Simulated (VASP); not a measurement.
# CoPtO2 (R-3m) in VASP: notebook

Runs on CoPtO2. Level: PBEsol. Tasks: single point.

Program: VASP 6.6.1. These are calculated values, not measurements. Logs are shortened: lines on timing, memory, paths and dates and some standing lists are left out, and cuts for length are marked.

## Step 1: The cell of the first run

Symmetry: R-3m, No. 166, trigonal system. The conventional cell has a = 2.810 Å, b = 2.810 Å, c = 17.697 Å, α = 90.00°, β = 90.00°, γ = 120.00°. Co (site symmetry -3m) has 6 O at 1.89 Å within 2.5 Å. Within 2.6 Å of Pt (site symmetry -3m) lie 2 O at 1.99 Å. O (site symmetry 3m) has 3 Co at 1.89 Å and 1 Pt at 1.99 Å and 3 O at 2.52 Å within 2.6 Å.

## Step 2: Single point, PBEsol

INCAR reads:

```
PREC = Accurate
ENCUT = 520
EDIFF = 1E-6
ISMEAR = 0
SIGMA = 0.1
LREAL = False
LASPH = True
NELM = 80
ALGO = Normal
ISIF = 2
LWAVE = False
LCHARG = True
GGA = PS
LELF = True
LVHAR = True
NBANDS = 24
```

KPOINTS reads:

```
Automatic mesh
0
Gamma
  18 18 18
```

POSCAR reads:

```
CoPtO2
1.0
    1.4050915611      0.8112299911      5.8988731694
   -1.4050915611      0.8112299911      5.8988731694
    0.0000000000     -1.6224599821      5.8988731694
Co Pt O
1 1 2
Direct
    0.5000000000      0.5000000000      0.5000000000
    0.0000000000      0.0000000000      0.0000000000
    0.8877632707      0.8877632707      0.8877632707
    0.1122367293      0.1122367293      0.1122367293
```

Potentials or basis: VASP PAW PBE potentials, release 64 (Co, Pt, O).

On the command line:

```bash
cat potpaw_PBE.64/Co/POTCAR potpaw_PBE.64/Pt/POTCAR potpaw_PBE.64/O/POTCAR > POTCAR
mpirun -np 1 vasp_std > vasp.out
```

OUTCAR:

```text
PREC = Accurate
   ENCUT = 520
   EDIFF = 1E-6
   ISMEAR = 0
   LREAL = False
   LASPH = True
   NELM = 80
   ISIF = 2
   GGA = PS

 ion  position               nearest neighbor table
   1  0.500  0.500  0.500-   4 1.89   4 1.89   3 1.89   3 1.89   4 1.89   3 1.89
   2  0.000  0.000  0.000-   3 1.99   4 1.99
   3  0.888  0.888  0.888-   1 1.89   1 1.89   1 1.89   2 1.99
   4  0.112  0.112  0.112-   1 1.89   1 1.89   1 1.89   2 1.99

  LATTYP: Found a trigonal (rhomboedric) cell.
 ALAT       =     6.1179311096
 COS(alpha) =     0.8945054359

  Lattice vectors:

 A1 = (   1.4050915611,   0.8112299911,   5.8988731694)
 A2 = (  -1.4050915611,   0.8112299911,   5.8988731694)
 A3 = (   0.0000000000,  -1.6224599821,   5.8988731694)

Analysis of symmetry for initial positions (statically):
=====================================================================
 Subroutine PRICEL returns:
 Original cell was already a primitive cell.

 Routine SETGRP: Setting up the symmetry group for a
 trigonal (rhombohedral) supercell.

 Subroutine GETGRP returns: Found 12 space group operations
 (whereof 12 operations were pure point group operations)
 out of a pool of 12 trial point group operations.

The static configuration has the point symmetry D_3d.

Analysis of symmetry for dynamics (positions and initial velocities):
=====================================================================
 Subroutine PRICEL returns:
 Original cell was already a primitive cell.

 Routine SETGRP: Setting up the symmetry group for a
 trigonal (rhombohedral) supercell.

 Subroutine GETGRP returns: Found 12 space group operations
 (whereof 12 operations were pure point group operations)
 out of a pool of 12 trial point group operations.

The dynamic configuration has the point symmetry D_3d.

 Subroutine INISYM returns: Found 12 space group operations
 (whereof 12 operations are pure point group operations),
 and found     1 'primitive' translations

----------------------------------------------------------------------------------------

                                     Primitive cell

  volume of cell :      40.3431

  direct lattice vectors                    reciprocal lattice vectors
[... 87 lines left out ...]
   LSORBIT =      F    spin-orbit coupling
   LASPH  =      T    aspherical Exc in radial PAW
   ENCUT  =  520.0 eV  38.22 Ry    6.18 a.u.  11.38 11.38 11.38*2*pi/ulx,y,z
   NELM   =     80;   NELMIN=  2; NELMDL= -5     # of ELM steps
   EDIFF  = 0.1E-05   stopping-criterion for ELM
   LREAL  =      F    real-space projection
   EDIFFG = 0.1E-04   stopping-criterion for IOM
   NSW    =      0    number of steps for IOM
   IBRION =     -1    ionic relax: 0-MD 1-quasi-New 2-CG
   NFREE  =      0    steps in history (QN), initial steepest desc. (CG)
   ISIF   =      2    stress and relaxation
   ISYM   =      2    0-nonsym 1-usesym 2-fastsym
   POTIM  = 0.5000    time-step for ionic-motion
   TEBEG  =    0.0;   TEEND  =   0.0 temperature during run
   PSTRESS=    0.0 pullay stress
   NELECT =      31.0000    total number of electrons
   NUPDOWN=      -1.0000    fix difference up-down
   EMIN   =  10.00;   EMAX   =-10.00  energy-range for DOS
   EFERMI =   0.00;   METHOD = LEGACY
   ISMEAR =     0;   SIGMA  =   0.10  broadening in eV -4-tet -1-fermi 0-gaus
   EFERMI_NEDOS =   21; number of points for ismear=-14 and -15
   IALGO  =     38    algorithm
   IMIX   =      4    mixing-type and parameters
     AMIX     =   0.40;   BMIX     =  1.00
     AMIX_MAG =   1.60;   BMIX_MAG =  1.00
  volume/ion in A,a.u.               =      10.09        68.06
  Fermi-wavevector in a.u.,A,eV,Ry     =   1.499475  2.833596 30.591663  2.248424
  Thomas-Fermi vector in A             =   2.611100
   LORBIT       =      0    0 simple, 1 ext, 2 COOP (PROOUT), +10 PAW based schemes
   GGA     = PS    functional components
   LHFCALC =     F    Hartree Fock is set to
   AEXX    =    0.0000 exact exchange contribution
   IVDW    =     0    specifies the selected vdW correction
   LEPSILON=     F    determine dielectric tensor
   LRPA    =     F    only Hartree local field effects (RPA)
 non-spin polarized calculation
 Gauss-broadening in eV      SIGMA  =   0.10
  energy-cutoff  :      520.00
  volume of cell :       40.34
 maximum number of plane-waves:      1102
 NGX is ok and might be reduce to    48
   NGX = 23   NGY = 23   NGZ = 23

 number of electron      31.0000003 magnetization

 Free energy of the ion-electron system (eV)
  ---------------------------------------------------
  ext. energy  EPLUGINS =         0.00000000
  ---------------------------------------------------
  free energy    TOTEN  =       -28.74559067 eV

  energy without entropy =      -28.74243769  energy(sigma->0) =      -28.74401418

 E-fermi :   8.8489     XC(G=0): -13.0324

 val. band max:        8.8015278132   @ k =  -0.3333  -0.3333   0.1111
 cond. band min:       8.9336927597   @ k =  -0.2778  -0.2778   0.2222
 fundamental gap:      0.1321649465
 Fermi energy:         8.8489298977

 k-point     1 :       0.0000    0.0000    0.0000
  band No.  band energies     occupation
      1     -12.8987      2.00000
      2     -10.8906      2.00000
      3      -1.0783      2.00000
      4       1.6233      2.00000
      5       2.1387      2.00000
      6       2.1387      2.00000
[... 637 lines left out ...]
     23      22.5185      0.00000
     24      23.1225      0.00000

 [... further k-points ...]

------------------------ aborting loop because EDIFF is reached ----------------------------------------

  FORCE on cell =-STRESS in cart. coord.  units (eV):
  Direction    XX          YY          ZZ          XY          YZ          ZX
  --------------------------------------------------------------------------------------
  -------------------------------------------------------------------------------------
  Total       -0.0232588     -0.0232588      0.1668876      0.0000000      0.0000000      0.0000000
  in kB       -0.9236955     -0.9236955      6.6277448      0.0000000      0.0000000      0.0000000
  external PRESSURE =       1.5934513 kB  Pullay stress =       0.0000000 kB

 VOLUME and BASIS-vectors are now :
 -----------------------------------------------------------------------------
  energy-cutoff  :      520.00
  volume of cell :       40.34
      direct lattice vectors                 reciprocal lattice vectors
     1.405091561  0.811229991  5.898873169     0.355848696  0.205449341  0.056507967
    -1.405091561  0.811229991  5.898873169    -0.355848696  0.205449341  0.056507967
     0.000000000 -1.622459982  5.898873169     0.000000000 -0.410898681  0.056507968

 POSITION                                       TOTAL-FORCE (eV/Angst)
 -----------------------------------------------------------------------------------
      0.00000      0.00000      8.84831         0.000000     -0.000000      0.000000
      0.00000      0.00000      0.00000         0.000000     -0.000000      0.000000
      0.00000      0.00000     15.71041         0.000000     -0.000000     -0.007010
      0.00000      0.00000      1.98621         0.000000      0.000000      0.007010
 -----------------------------------------------------------------------------------
    total drift:                               -0.000000     -0.000000      0.000000

  FREE ENERGIE OF THE ION-ELECTRON SYSTEM (eV)
  ---------------------------------------------------
  free  energy   TOTEN  =       -28.7455906727 eV

  energy  without entropy=      -28.7424376918  energy(sigma->0) =      -28.74401418
```

stdout:

```text
POSCAR found type information on POSCAR CoPtO
 POSCAR found :  3 types and       4 ions
 scaLAPACK will be used
 -----------------------------------------------------------------------------
|                                                                             |
|                                                                             |
|     You enforced a specific xc type in the INCAR file but a different       |
|     I HOPE YOU KNOW WHAT YOU ARE DOING!                                     |
|                                                                             |
 -----------------------------------------------------------------------------

 LDA part: xc-table for (Slater+PW92), standard interpolation
 POSCAR, INCAR and KPOINTS ok, starting setup
 FFT: planning ... GRIDC
 FFT: planning ... GRID_SOFT
 FFT: planning ... GRID
 WAVECAR not read
 entering main loop
```

Run time: 27 min. Hardware: 1 thread of AMD EPYC 9R45 (Zen 5), shared host; peak memory 0.76 GiB.

Results:

* Free energy: -28.7456 eV
* Pressure: 0.2 GPa
* Largest force: 0.007 eV/Å
* Band gap on the k mesh: zero (an odd number of electrons rules out a gap without spin polarisation)

Forces in eV/Å, atoms in the order of the input:
```
Co   0.000  0.000  0.000
Pt   0.000  0.000  0.000
O    0.000  0.000 -0.007
O    0.000  0.000  0.007
```

Levels at points of the mesh, in eV from the Fermi level:
| k point | band 14 | band 15 | band 16 | band 17 | band 18 | band 19 |
| --- | --- | --- | --- | --- | --- | --- |
| (0.00, 0.00, 0.00) | -1.64 | -1.64 | -1.50 | 1.90 | 1.90 | 2.87 |
| (0.50, 0.00, 0.00) | -0.96 | 0.08 | 1.04 | 1.31 | 1.36 | 2.43 |
| (0.50, 0.50, 0.00) | -1.00 | 0.08 | 0.17 | 1.77 | 2.28 | 2.43 |
| (0.50, 0.50, 0.50) | -0.83 | -0.71 | -0.71 | 1.43 | 1.43 | 4.08 |

Caveat: the PAW data sets were made with another functional, which shifts forces and pressure a little; spin-orbit coupling is left out, which moves the levels of the heavy elements; an odd number of electrons without spin polarisation forces a metal; a magnetic or distorted state may lie lower; the run has no spin polarisation; semilocal functionals often make such compounds metallic where correlation or magnetic order opens a gap, which also shifts bond lengths. Spin polarisation is off, so any magnetic state and its effect on volume and gap are missing.

## Step 3: Single point, PBEsol

INCAR is that of step 2.

KPOINTS is that of step 2.

POSCAR reads:

```
CoPtO2
1.0
    1.4050915612      0.8112299911      5.8988731690
   -1.4050915612      0.8112299911      5.8988731690
    0.0000000000     -1.6224599822      5.8988731690
Co Pt O
1 1 2
Direct
    0.5000000000      0.5000000000      0.5000000000
    0.0000000000      0.0000000000      0.0000000000
    0.8877632707      0.8877632707      0.8877632707
    0.1122367293      0.1122367293      0.1122367293
```

Potentials or basis: VASP PAW PBE potentials, release 64 (Co, Pt, O).

On the command line:

```bash
cat potpaw_PBE.64/Co/POTCAR potpaw_PBE.64/Pt/POTCAR potpaw_PBE.64/O/POTCAR > POTCAR
mpirun -np 1 vasp_std > vasp.out
```

Run time: 14 min. Hardware: 1 thread of Intel Xeon 6975P-C (Granite Rapids), shared host; peak memory 0.79 GiB.

The run converged. Its results:

```
Free energy            : -28.7456 eV
Pressure               : 0.2 GPa
Largest force          : 0.007 eV/Å
Band gap on the k mesh : zero (an odd number of electrons rules out a gap without spin polarisation)
```

Forces in eV/Å, atoms in the order of the input:
```
Co   0.000  0.000  0.000
Pt   0.000  0.000  0.000
O    0.000  0.000 -0.007
O    0.000  0.000  0.007
```

Stress tensor (GPa, compression positive):
```
-0.09  0.00  0.00
 0.00 -0.09  0.00
 0.00  0.00  0.66
```

Levels at points of the mesh, in eV from the Fermi level:
```tsv
k point	band 12	band 13	band 14	band 15	band 16	band 17	band 18	band 19	band 20	band 21
(0.00, 0.00, 0.00)	-1.94	-1.94	-1.64	-1.64	-1.50	1.90	1.90	2.87	5.42	9.07
(0.50, 0.00, 0.00)	-1.44	-1.21	-0.96	0.08	1.04	1.31	1.36	2.43	7.19	9.90
(0.50, 0.50, 0.00)	-1.85	-1.20	-1.00	0.08	0.17	1.77	2.28	2.43	7.90	8.90
(0.50, 0.50, 0.50)	-1.87	-1.87	-0.83	-0.71	-0.71	1.43	1.43	4.08	4.46	8.59
```

Caveat: the PAW data sets were made with another functional, which shifts forces and pressure a little; spin-orbit coupling is left out, which moves the levels of the heavy elements; an odd number of electrons without spin polarisation forces a metal; a magnetic or distorted state may lie lower; the run has no spin polarisation; semilocal functionals often make such compounds metallic where correlation or magnetic order opens a gap, which also shifts bond lengths.

## Step 4: Single point, PBEsol

INCAR is that of step 3.

KPOINTS is that of step 3.

POSCAR reads:

```
CoPtO2
1.0
    1.4050915612      0.8112299911      5.8988731693
   -1.4050915612      0.8112299911      5.8988731693
    0.0000000000     -1.6224599822      5.8988731693
Co Pt O
1 1 2
Direct
    0.5000000000      0.5000000000      0.5000000000
    0.0000000000      0.0000000000      0.0000000000
    0.8877632707      0.8877632707      0.8877632707
    0.1122367293      0.1122367293      0.1122367293
```

On the command line:

```bash
cat potpaw_PBE.64/Co/POTCAR potpaw_PBE.64/Pt/POTCAR potpaw_PBE.64/O/POTCAR > POTCAR
mpirun -np 1 vasp_std > vasp.out
```

It took 15 min on 1 thread of Intel Xeon 6975P-C (Granite Rapids), shared host; peak memory 0.79 GiB.

Results (log left out):

```
Free energy            : -28.7456 eV
Pressure               : 0.2 GPa
Largest force          : 0.007 eV/Å
Band gap on the k mesh : zero (an odd number of electrons rules out a gap without spin polarisation)
```

Forces in eV/Å, atoms in the order of the input:
```
Co   0.000  0.000  0.000
Pt   0.000  0.000  0.000
O    0.000  0.000 -0.007
O    0.000  0.000  0.007
```

Stress tensor (GPa, compression positive):
```
-0.09  0.00  0.00
 0.00 -0.09  0.00
 0.00  0.00  0.66
```

Levels at points of the mesh, in eV from the Fermi level:
```
           k point  band 13  band 14  band 15  band 16  band 17  band 18  band 19  band 20
(0.00, 0.00, 0.00)    -1.94    -1.64    -1.64    -1.50     1.90     1.90     2.87     5.42
(0.50, 0.00, 0.00)    -1.21    -0.96     0.08     1.04     1.31     1.36     2.43     7.19
(0.50, 0.50, 0.00)    -1.20    -1.00     0.08     0.17     1.77     2.28     2.43     7.90
(0.50, 0.50, 0.50)    -1.87    -0.83    -0.71    -0.71     1.43     1.43     4.08     4.46
```

Caveat: the PAW data sets were made with another functional, which shifts forces and pressure a little; spin-orbit coupling is left out, which moves the levels of the heavy elements; an odd number of electrons without spin polarisation forces a metal; a magnetic or distorted state may lie lower; the run has no spin polarisation; semilocal functionals often make such compounds metallic where correlation or magnetic order opens a gap, which also shifts bond lengths.

## Step 5: Single point, PBEsol

INCAR, as its differences from that of step 4:

```diff
@@ -8,3 +8,3 @@
 NELM = 80
-ALGO = Normal
+ALGO = Fast
 ISIF = 2
```

KPOINTS is that of step 4.

POSCAR reads:

```
CoPtO2
1.0
    1.4050915612      0.8112299911      5.8988731690
   -1.4050915612      0.8112299911      5.8988731690
    0.0000000000     -1.6224599822      5.8988731690
Co Pt O
1 1 2
Direct
    0.5000000000      0.5000000000      0.5000000000
    0.0000000000      0.0000000000      0.0000000000
    0.8877632707      0.8877632707      0.8877632707
    0.1122367293      0.1122367293      0.1122367293
```

On the command line:

```bash
cat potpaw_PBE.64/Co/POTCAR potpaw_PBE.64/Pt/POTCAR potpaw_PBE.64/O/POTCAR > POTCAR
mpirun -np 1 vasp_std > vasp.out
```

Run time: 54 min. Hardware: 1 thread of Oxide Virtual Turin-like, shared host; peak memory 0.76 GiB.

The run converged. Its results:

* Free energy: -28.7456 eV
* Pressure: 0.1 GPa
* Largest force: 0.007 eV/Å
* Band gap on the k mesh: zero (an odd number of electrons rules out a gap without spin polarisation)

Forces on the atoms (eV/Å):
```
Co   0.000  0.000  0.000
Pt   0.000  0.000  0.000
O    0.000  0.000 -0.007
O    0.000  0.000  0.007
```

Stress tensor (GPa, compression positive):
```
-0.17  0.00  0.00
 0.00 -0.17  0.00
 0.00  0.00  0.61
```

Levels at points of the mesh, in eV from the Fermi level:
```tsv
k point	band 12	band 13	band 14	band 15	band 16	band 17	band 18	band 19	band 20	band 21
(0.00, 0.00, 0.00)	-1.94	-1.94	-1.64	-1.64	-1.50	1.90	1.90	2.87	5.42	9.07
(0.50, 0.00, 0.00)	-1.44	-1.21	-0.96	0.08	1.04	1.31	1.36	2.43	7.20	9.90
(0.50, 0.50, 0.00)	-1.85	-1.20	-1.00	0.08	0.18	1.77	2.29	2.43	7.90	8.90
(0.50, 0.50, 0.50)	-1.86	-1.86	-0.83	-0.71	-0.71	1.44	1.44	4.08	4.46	8.60
```

Caveat: the PAW data sets were made with another functional, which shifts forces and pressure a little; spin-orbit coupling is left out, which moves the levels of the heavy elements; an odd number of electrons without spin polarisation forces a metal; a magnetic or distorted state may lie lower; the run has no spin polarisation; semilocal functionals often make such compounds metallic where correlation or magnetic order opens a gap, which also shifts bond lengths. With open d or f shells a metallic result of PBEsol can be an artefact of self-interaction; +U or a hybrid may open a gap.

## Step 6: Single point, PBEsol

INCAR is that of step 5.

KPOINTS is that of step 5.

POSCAR reads:

```
CoPtO2
1.0
    1.4050915612      0.8112299911      5.8988731693
   -1.4050915612      0.8112299911      5.8988731693
    0.0000000000     -1.6224599822      5.8988731693
Co Pt O
1 1 2
Direct
    0.5000000000      0.5000000000      0.5000000000
    0.0000000000      0.0000000000      0.0000000000
    0.8877632707      0.8877632707      0.8877632707
    0.1122367293      0.1122367293      0.1122367293
```

Potentials or basis: VASP PAW PBE potentials, release 64 (Co, Pt, O).

On the command line:

```bash
cat potpaw_PBE.64/Co/POTCAR potpaw_PBE.64/Pt/POTCAR potpaw_PBE.64/O/POTCAR > POTCAR
mpirun -np 1 vasp_std > vasp.out
```

It took 47 min on 1 thread of Oxide Virtual Turin-like, shared host; peak memory 0.76 GiB.

Results (log left out):

| Item | Value |
| --- | --- |
| Free energy | -28.7456 eV |
| Pressure | 0.1 GPa |
| Largest force | 0.007 eV/Å |
| Band gap on the k mesh | zero (an odd number of electrons rules out a gap without spin polarisation) |

Forces in eV/Å, atoms in the order of the input:
```
Co   0.000  0.000  0.000
Pt   0.000  0.000  0.000
O    0.000  0.000 -0.007
O    0.000  0.000  0.007
```

Stress tensor (GPa, compression positive):
```
-0.17  0.00  0.00
 0.00 -0.17  0.00
 0.00  0.00  0.61
```

Levels at points of the mesh, in eV from the Fermi level:
```csv
k point,band 12,band 13,band 14,band 15,band 16,band 17,band 18,band 19,band 20,band 21
"(0.00, 0.00, 0.00)",-1.94,-1.94,-1.64,-1.64,-1.50,1.90,1.90,2.87,5.42,9.07
"(0.50, 0.00, 0.00)",-1.44,-1.21,-0.96,0.08,1.04,1.31,1.36,2.43,7.20,9.90
"(0.50, 0.50, 0.00)",-1.85,-1.20,-1.00,0.08,0.18,1.77,2.29,2.43,7.90,8.90
"(0.50, 0.50, 0.50)",-1.86,-1.86,-0.83,-0.71,-0.71,1.44,1.44,4.08,4.46,8.60
```

Caveat: the PAW data sets were made with another functional, which shifts forces and pressure a little; spin-orbit coupling is left out, which moves the levels of the heavy elements; an odd number of electrons without spin polarisation forces a metal; a magnetic or distorted state may lie lower; the run has no spin polarisation; semilocal functionals often make such compounds metallic where correlation or magnetic order opens a gap, which also shifts bond lengths.

The gap in the log of VASP goes by the Fermi energy; the results here count the filled bands.